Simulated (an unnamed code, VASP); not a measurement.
Al36GaH9C3N36: VASP beside the unnamed code

```
Al N C H Ga
1.0
     9.33600    0.00000    0.00000
     0.00000    9.96400    0.00000
     0.00000    0.00000   21.78850
Al N C H Ga
36 36 3 9 1
Direct
  0.16667 0.00000 0.11474
  0.00000 0.25000 0.15597
  0.00002 0.00563 0.23930
  0.16916 0.25438 0.27968
  0.16672 0.00431 0.36526
  0.00104 0.26544 0.39093
  0.16667 0.50000 0.11474
  0.00000 0.75000 0.15597
  0.00039 0.50407 0.23931
  0.16627 0.75633 0.27792
  0.16469 0.50064 0.36363
  0.00030 0.76767 0.39148
  0.50000 0.00000 0.11474
  0.33333 0.25000 0.15597
  0.33334 0.00516 0.23921
  0.49758 0.25440 0.27962
  0.49997 0.00430 0.36522
  0.33359 0.25494 0.40718
  0.50000 0.50000 0.11474
  0.33333 0.75000 0.15597
  0.33333 0.50511 0.23882
  0.50040 0.75629 0.27791
  0.50186 0.50065 0.36366
  0.33336 0.76896 0.38949
  0.83333 0.00000 0.11474
  0.66667 0.25000 0.15597
  0.66666 0.00562 0.23929
  0.83334 0.25537 0.27810
  0.83334 0.00149 0.36531
  0.66562 0.26538 0.39091
  0.83333 0.50000 0.11474
  0.66667 0.75000 0.15597
  0.66626 0.50407 0.23932
  0.83332 0.75541 0.27817
  0.83328 0.50107 0.36507
  0.66631 0.76768 0.39151
  0.16667 0.18850 0.11474
  0.00000 0.43850 0.15597
  0.00104 0.19556 0.24050
  0.16819 0.44514 0.27896
  0.16982 0.19502 0.36359
  0.00001 0.44225 0.40003
  0.16667 0.68850 0.11474
  0.00000 0.93850 0.15597
  0.00006 0.69417 0.24021
  0.16653 0.94595 0.27871
  0.16657 0.69138 0.36279
  0.00047 0.94404 0.40069
  0.50000 0.18850 0.11474
  0.33333 0.43850 0.15597
  0.33333 0.19449 0.23974
  0.49844 0.44516 0.27896
  0.49700 0.19498 0.36342
  0.33321 0.44691 0.40310
  0.50000 0.68850 0.11474
  0.33333 0.93850 0.15597
  0.33332 0.69503 0.24025
  0.50015 0.94590 0.27869
  0.50010 0.69136 0.36277
  0.33336 0.94383 0.39990
  0.83333 0.18850 0.11474
  0.66667 0.43850 0.15597
  0.66569 0.19555 0.24046
  0.83332 0.44550 0.27862
  0.83336 0.19199 0.36274
  0.66657 0.44218 0.40004
  0.83333 0.68850 0.11474
  0.66667 0.93850 0.15597
  0.66661 0.69417 0.24020
  0.83334 0.94538 0.27862
  0.83329 0.69223 0.36318
  0.66621 0.94407 0.40068
  0.33642 0.20843 0.49726
  0.15077 0.51861 0.53311
  0.51469 0.52510 0.53198
  0.43422 0.23030 0.52376
  0.24369 0.23351 0.52637
  0.33382 0.09798 0.49270
  0.14166 0.62869 0.53644
  0.15232 0.47987 0.58030
  0.05779 0.48036 0.50807
  0.51515 0.48966 0.57971
  0.60811 0.48725 0.50711
  0.52092 0.63557 0.53370
  0.33293 0.47536 0.49189
```

Alike in both runs: task single point; functional PBEsol; k mesh 1 × 1 × 1; occupations gaussian, width 0.03 eV; no spin polarisation.

```csv
,VASP,unnamed code
version,VASP 6.6.1,unnamed code
potentials or method,"VASP PAW PBE potentials, release 64 (Al, N, C, H, Ga_d)","scalar-relativistic, plane waves, PAW"
plane-wave cutoff (eV),520,420
valence electrons in the cell,322,322
```

```tsv
	VASP	unnamed code	unnamed code less VASP
rms of the force components (eV/Å)	0.549	0.551	+0.0019
```

VASP's potentials were made for PBE, not for PBEsol. The functional is the same, so the differences come from potentials, cutoffs and numerics.

The k mesh is coarse, so the values compare programs but aren't converged.

How long it took:

- unnamed code: 4.1 s of wall time on 1 NVIDIA H100 GPU, with 4 threads of an AMD EPYC 7R13 (Zen 3).

Each run was timed once on a shared host, so it is rough. A time includes anything else that the run computed. The unnamed code was a development build. These times show the scale of the cost.
